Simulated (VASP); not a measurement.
**ZnO: single point with PBE+D3(BJ)**

ZnO, a slab with vacuum:

```
Zn O
1.0
     3.27185    0.00000    0.00000
    -1.63593    2.83351    0.00000
     0.00000    0.00000   17.50000
Zn O
2 2
Cartesian
  0.0000 1.8890 4.5000
  3.2719 0.0000 8.5200
  1.6359 0.9445 4.5000
  4.9078 -0.9445 8.5200
```

```yaml
Program: VASP 6.6.1
Task: single point
Functional: PBE
Dispersion: D3(BJ)
Potentials_or_basis: VASP PAW PBE potentials, release 64 (Zn, O)
Cutoff: 520 eV
k_mesh: 9 × 9 × 1
Occupations: gaussian, width 0.05 eV
Spin: no spin polarisation
Dipole_correction: yes
Further_INCAR_settings: ALGO = Normal; EDIFF = 1e-06; NBANDS = 26; NELMDL = -8
```

* Largest force: 0.091 eV/Å
* Band gap on the k mesh: 1.31 eV, direct
* Dispersion energy per atom: -0.107 eV

Forces in eV/Å, atoms in the order of the input:
```
Zn   0.000  0.000  0.091
Zn   0.000  0.000 -0.083
O    0.000  0.000  0.011
O    0.000  0.000 -0.019
```

Levels at points of the mesh, in eV from the valence-band top:
| k point | band 16 | band 17 | band 18 | band 19 | band 20 | band 21 |
| --- | --- | --- | --- | --- | --- | --- |
| (0.00, 0.00, 0.00) | -0.05 | 0.00 | 0.00 | 1.31 | 2.13 | 4.47 |

Wall time 89 s on 1 thread of Intel(R) Xeon(R) Platinum 8259CL CPU @ 2.50GHz (Skylake/Cascade Lake), with other jobs on the host, peak memory 0.29 GiB.
